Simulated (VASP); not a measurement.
# LaAl3N2 (P3m1) in VASP: single point with PBE

Aim: the single point of LaAl3N2 with PBE.

Program: VASP 6.6.1. These are calculated values, not measurements. Logs are shortened: lines on timing, memory, paths and dates and some standing lists are left out, and cuts for length are marked.

## (1) The cell of the first run

Symmetry: P3m1, No. 156, trigonal system. Conventional cell: a = 4.816 Å, b = 4.816 Å, c = 5.697 Å, α = 90.00°, β = 90.00°, γ = 120.00°. Within 4.1 Å of La (site symmetry 3m) lie 6 Al at 3.14 to 3.20 Å and 9 N at 3.14 to 4.00 Å. Al (site symmetry m) has 3 N at 1.94 to 2.41 Å and 4 Al at 2.41 Å within 2.6 Å. N (site symmetry 3m) has 3 Al at 1.94 Å within 2.6 Å. N (site symmetry 3m) has 6 Al at 2.41 Å and 3 N at 3.12 Å within 3.2 Å.

The cell was generated, and may not be a known phase.

## (2) Single point, PBE

INCAR reads:

```
SYSTEM = LaAl3N2
PREC     = Accurate       ! precision mode
ENCUT    = 600            ! plane-wave cutoff, eV
EDIFF    = 1E-6           ! SCF threshold, eV
ISMEAR   = 0              ! smearing method
SIGMA    = 0.2            ! smearing width, eV
LREAL    = .FALSE.        ! projectors in reciprocal space
LASPH    = .TRUE.         ! aspherical terms in the spheres
NELM     = 200            ! most SCF steps
ALGO     = Normal         ! electronic algorithm
ISIF     = 2              ! what is computed and relaxed
LWAVE    = .FALSE.        ! write WAVECAR
LCHARG   = .FALSE.        ! write CHGCAR
GGA      = PE             ! functional
NBANDS   = 24             ! bands
GGA_COMPAT= .FALSE.      
LMAXMIX  = 6              ! l up to which the mixer works
```

KPOINTS reads:

```
regular mesh
0
G
  4 4 3
  0 0 0
```

POSCAR reads:

```
LaAl3N2
1.0
    4.8160035558      0.0000000000      0.0000000000
   -2.4080017779      4.1707814240      0.0000000000
    0.0000000000      0.0000000000      5.6969278220
La Al N
1 3 2
Direct
    0.3333333333      0.6666666667      0.6645689213
    0.1665941431      0.8334058569      0.1711101671
    0.1665941431      0.3331882863      0.1711101671
    0.6668117137      0.8334058569      0.1711101671
    0.0000000000      0.0000000000      0.4087598996
    0.6666666667      0.3333333333      0.1600533577
```

Potentials or basis: VASP PAW PBE potentials, release 64 (La, Al, N).

Started as:

```
$ cat potpaw_PBE.64/La/POTCAR potpaw_PBE.64/Al/POTCAR potpaw_PBE.64/N/POTCAR > POTCAR
$ mpirun -np 1 vasp_std > vasp.out
```

OUTCAR:

```text
SYSTEM = LaAl3N2
   PREC = Accurate
   ENCUT = 600
   EDIFF = 1E-6
   ISMEAR = 0
   LREAL = .FALSE.
   LASPH = .TRUE.
   NELM = 200
   ISIF = 2
   GGA = PE

 ion  position               nearest neighbor table
   1  0.333  0.667  0.665-   3 3.14   2 3.14   4 3.14   3 3.20   2 3.20   4 3.20
   2  0.167  0.833  0.171-   5 1.94   3 2.41   4 2.41   6 2.41   6 2.41   3 2.41   4 2.41   1 3.14
                             1 3.20
   3  0.167  0.333  0.171-   5 1.94   4 2.41   2 2.41   6 2.41   6 2.41   4 2.41   2 2.41   1 3.14
                             1 3.20
   4  0.667  0.833  0.171-   5 1.94   3 2.41   2 2.41   6 2.41   6 2.41   3 2.41   2 2.41   1 3.14
                             1 3.20
   5  0.000  0.000  0.409-   2 1.94   3 1.94   4 1.94
   6  0.667  0.333  0.160-   4 2.41   3 2.41   2 2.41   2 2.41   4 2.41   3 2.41

  LATTYP: Found a hexagonal cell.
 ALAT       =     4.8160035558
 C/A-ratio  =     1.1829160332

  Lattice vectors:

 A1 = (   4.8160035558,   0.0000000000,   0.0000000000)
 A2 = (  -2.4080017779,   4.1707814240,   0.0000000000)
 A3 = (   0.0000000000,   0.0000000000,   5.6969278220)

Analysis of symmetry for initial positions (statically):
=====================================================================
 Subroutine PRICEL returns:
 Original cell was already a primitive cell.

 Routine SETGRP: Setting up the symmetry group for a
 hexagonal supercell.

 Subroutine GETGRP returns: Found  6 space group operations
 (whereof  6 operations were pure point group operations)
 out of a pool of 24 trial point group operations.

The static configuration has the point symmetry C_3v.

Analysis of symmetry for dynamics (positions and initial velocities):
=====================================================================
 Subroutine PRICEL returns:
 Original cell was already a primitive cell.

 Routine SETGRP: Setting up the symmetry group for a
 hexagonal supercell.

 Subroutine GETGRP returns: Found  6 space group operations
 (whereof  6 operations were pure point group operations)
 out of a pool of 24 trial point group operations.

The dynamic configuration has the point symmetry C_3v.

 Subroutine INISYM returns: Found  6 space group operations
 (whereof  6 operations are pure point group operations),
 and found     1 'primitive' translations

[... 87 lines left out ...]
   LREAL  =      F    real-space projection
   EDIFFG = 0.1E-04   stopping-criterion for IOM
   NSW    =      0    number of steps for IOM
   IBRION =     -1    ionic relax: 0-MD 1-quasi-New 2-CG
   NFREE  =      0    steps in history (QN), initial steepest desc. (CG)
   ISIF   =      2    stress and relaxation
   ISYM   =      2    0-nonsym 1-usesym 2-fastsym
   POTIM  = 0.5000    time-step for ionic-motion
   TEBEG  =    0.0;   TEEND  =   0.0 temperature during run
   PSTRESS=    0.0 pullay stress
   NELECT =      30.0000    total number of electrons
   NUPDOWN=      -1.0000    fix difference up-down
   EMIN   =  10.00;   EMAX   =-10.00  energy-range for DOS
   EFERMI =   0.00;   METHOD = LEGACY
   ISMEAR =     0;   SIGMA  =   0.20  broadening in eV -4-tet -1-fermi 0-gaus
   EFERMI_NEDOS =   21; number of points for ismear=-14 and -15
   IALGO  =     38    algorithm
   IMIX   =      4    mixing-type and parameters
     AMIX     =   0.40;   BMIX     =  1.00
     AMIX_MAG =   1.60;   BMIX_MAG =  1.00
  volume/ion in A,a.u.               =      19.07       128.70
  Fermi-wavevector in a.u.,A,eV,Ry     =   1.047772  1.980003 14.936842  1.097827
  Thomas-Fermi vector in A             =   2.182666
   LORBIT       =      0    0 simple, 1 ext, 2 COOP (PROOUT), +10 PAW based schemes
   GGA     = PE    functional components
   LHFCALC =     F    Hartree Fock is set to
   AEXX    =    0.0000 exact exchange contribution
   IVDW    =     0    specifies the selected vdW correction
   LEPSILON=     F    determine dielectric tensor
   LRPA    =     F    only Hartree local field effects (RPA)
 non-spin polarized calculation
 Gauss-broadening in eV      SIGMA  =   0.20
  energy-cutoff  :      600.00
  volume of cell :      114.43
 maximum number of plane-waves:      3851
 NGX is ok and might be reduce to    40

 number of electron      30.0000000 magnetization

 Free energy of the ion-electron system (eV)
  ---------------------------------------------------
  ext. energy  EPLUGINS =         0.00000000
  ---------------------------------------------------
  free energy    TOTEN  =       -30.88457051 eV

  energy without entropy =      -30.81155340  energy(sigma->0) =      -30.84806196

 E-fermi :   6.4721     XC(G=0):  -9.3307

 val. band max:        6.3459848565   @ k =   0.0000   0.2500   0.3333
 cond. band min:       6.4801376332   @ k =   0.0000   0.0000   0.0000
 fundamental gap:      0.1341527767
 Fermi energy:         6.4720661630

 k-point     1 :       0.0000    0.0000    0.0000
  band No.  band energies     occupation
      1     -27.1961      2.00000
      2     -10.9315      2.00000
      3     -10.8983      2.00000
      4     -10.8983      2.00000
      5      -9.0955      2.00000
      6      -7.0313      2.00000
[... 232 lines left out ...]
     23       7.8248      0.00000
     24       7.8949      0.00000

------------------------ aborting loop because EDIFF is reached ----------------------------------------

  FORCE on cell =-STRESS in cart. coord.  units (eV):
  Direction    XX          YY          ZZ          XY          YZ          ZX
  --------------------------------------------------------------------------------------
  -------------------------------------------------------------------------------------
  Total       -0.0791947     -0.0791947      0.3389639      0.0000000      0.0000000      0.0000000
  in kB       -1.1088219     -1.1088219      4.7459052      0.0000000      0.0000000      0.0000000
  external PRESSURE =       0.8427538 kB  Pullay stress =       0.0000000 kB

 VOLUME and BASIS-vectors are now :
 -----------------------------------------------------------------------------
  energy-cutoff  :      600.00
  volume of cell :      114.43
      direct lattice vectors                 reciprocal lattice vectors
     4.816003556  0.000000000  0.000000000     0.207641043  0.119881612  0.000000000
    -2.408001778  4.170781424  0.000000000     0.000000000  0.239763224  0.000000000
     0.000000000  0.000000000  5.696927822     0.000000000  0.000000000  0.175533205

 POSITION                                       TOTAL-FORCE (eV/Angst)
 -----------------------------------------------------------------------------------
     -0.00000      2.78052      3.78600        -0.000000     -0.000000     -0.036626
     -1.20452      3.47595      0.97480         0.014318     -0.008267      0.023861
     -0.00000      1.38966      0.97480        -0.000000      0.016533      0.023861
      1.20452      3.47595      0.97480        -0.014318     -0.008267      0.023861
      0.00000      0.00000      2.32868        -0.000000      0.000000      0.007663
      2.40800      1.39026      0.91181        -0.000000      0.000000     -0.042622
 -----------------------------------------------------------------------------------
    total drift:                                0.000000     -0.000000      0.000010

  FREE ENERGIE OF THE ION-ELECTRON SYSTEM (eV)
  ---------------------------------------------------
  free  energy   TOTEN  =       -30.8845705129 eV

  energy  without entropy=      -30.8115534016  energy(sigma->0) =      -30.84806196
```

OSZICAR:

```text
N       E                     dE             d eps       ncg     rms          rms(c)
DAV:   1     0.267479826389E+03    0.26748E+03   -0.12292E+04   432   0.157E+03
DAV:   2     0.230876770405E+02   -0.24439E+03   -0.21567E+03   536   0.277E+02
DAV:   3    -0.316124273790E+02   -0.54700E+02   -0.51829E+02   632   0.132E+02
DAV:   4    -0.353134855829E+02   -0.37011E+01   -0.36610E+01   808   0.375E+01
DAV:   5    -0.354453781198E+02   -0.13189E+00   -0.13138E+00   680   0.564E+00    0.112E+01
DAV:   6    -0.315816558041E+02    0.38637E+01   -0.36506E+01   720   0.266E+01    0.736E+00
DAV:   7    -0.310387618713E+02    0.54289E+00   -0.57443E+00   752   0.214E+01    0.336E+00
DAV:   8    -0.309173281341E+02    0.12143E+00   -0.10296E+00   664   0.602E+00    0.188E+00
DAV:   9    -0.308900935989E+02    0.27235E-01   -0.44999E-01   776   0.407E+00    0.683E-01
DAV:  10    -0.308833970890E+02    0.66965E-02   -0.62320E-02   768   0.170E+00    0.325E-01
DAV:  11    -0.308841487829E+02   -0.75169E-03   -0.63936E-03   576   0.479E-01    0.144E-01
DAV:  12    -0.308844800205E+02   -0.33124E-03   -0.13894E-03   720   0.269E-01    0.446E-02
DAV:  13    -0.308845550205E+02   -0.75000E-04   -0.45305E-04   640   0.103E-01    0.275E-02
DAV:  14    -0.308845725820E+02   -0.17562E-04   -0.21581E-04   744   0.633E-02    0.166E-02
DAV:  15    -0.308845697954E+02    0.27866E-05   -0.66158E-05   784   0.437E-02    0.496E-03
DAV:  16    -0.308845705129E+02   -0.71753E-06   -0.53459E-06   648   0.145E-02
   1 F= -.30884571E+02 E0= -.30848062E+02  d E =-.730171E-01
```

Wall time 44 s (1 thread of Intel Xeon (Emerald Rapids), shared host); peak memory 0.28 GiB.

Results:

```yaml
Free_energy: -30.8846 eV
Pressure: 0.1 GPa
Largest_force: 0.043 eV/Å
Band_gap_on_the_k_mesh: zero (bands 15 and 16 overlap by 0.44 eV)
```

Forces in eV/Å, atoms in the order of the input:
```
La   0.000  0.000 -0.037
Al   0.014 -0.008  0.024
Al   0.000  0.017  0.024
Al  -0.014 -0.008  0.024
N    0.000  0.000  0.008
N    0.000  0.000 -0.043
```

Caveat: the k points lie up to 0.38 Å⁻¹ apart; spin-orbit coupling is left out, which moves the levels of the heavy elements.

The gap in the log of VASP goes by the Fermi energy; the results here count the filled bands.